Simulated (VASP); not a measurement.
Runs of VASP 6.6.1 on Os. The structure is that of space group Fm-3m (No. 225), or close to it. The cells are those of the table. This isn't the form of Os at room conditions, which is hcp.

| task | cell | k mesh | gap on the mesh (eV) | pressure (GPa) |
| --- | --- | --- | --- | --- |
| single point | a = 2.702 Å, angles 60.0°, 1 atom | 18 × 18 × 18 | none | (a) |
| single point | a = 2.395 Å, angles 60.0°, 1 atom | 19 × 19 × 19 | none | 370.7 |
| relaxation of cell and atoms | relaxed to 350 GPa from a = 2.395 Å, angles 60.0°, 1 atom | 19 × 19 × 19 | none | 350.0 |
| single point | a = 2.394 Å, angles 60.0°, 1 atom | 19 × 19 × 19 | none | 372.1 |

Alike in all rows: level PBEsol; potentials or basis VASP PAW PBE potentials, release 64 (Os); no spin polarisation; cutoff (eV) 600; smearing fermi-dirac 0.1 eV.

**Question.** Estimate the missing entries.

**Answer.** (a) 0.7.

Caveats: the PAW data sets were made with another functional, which shifts forces and pressure a little; spin-orbit coupling is left out, which moves the levels of the heavy elements; the cell stands under pressure (at least some runs); the cell is relaxed towards a set pressure, so the run minimises the enthalpy, not the energy (at least some runs).

A k mesh can miss the band edges, and the runs leave out spin-orbit coupling on Os.

A gap of «none» marks levels without a gap at the run's occupations.

Wall time of the runs: PBEsol single point (3 runs), 13 to 21 s each; PBEsol cell relaxation, 44 s. They ran on one MPI rank of Intel Xeon (Emerald Rapids) or Intel Xeon 8481C. Launch command: `mpirun -np 1 vasp_std > vasp.out`. The times give a sense of scale, and aren't a controlled comparison. The hosts were shared, so the times are rough.
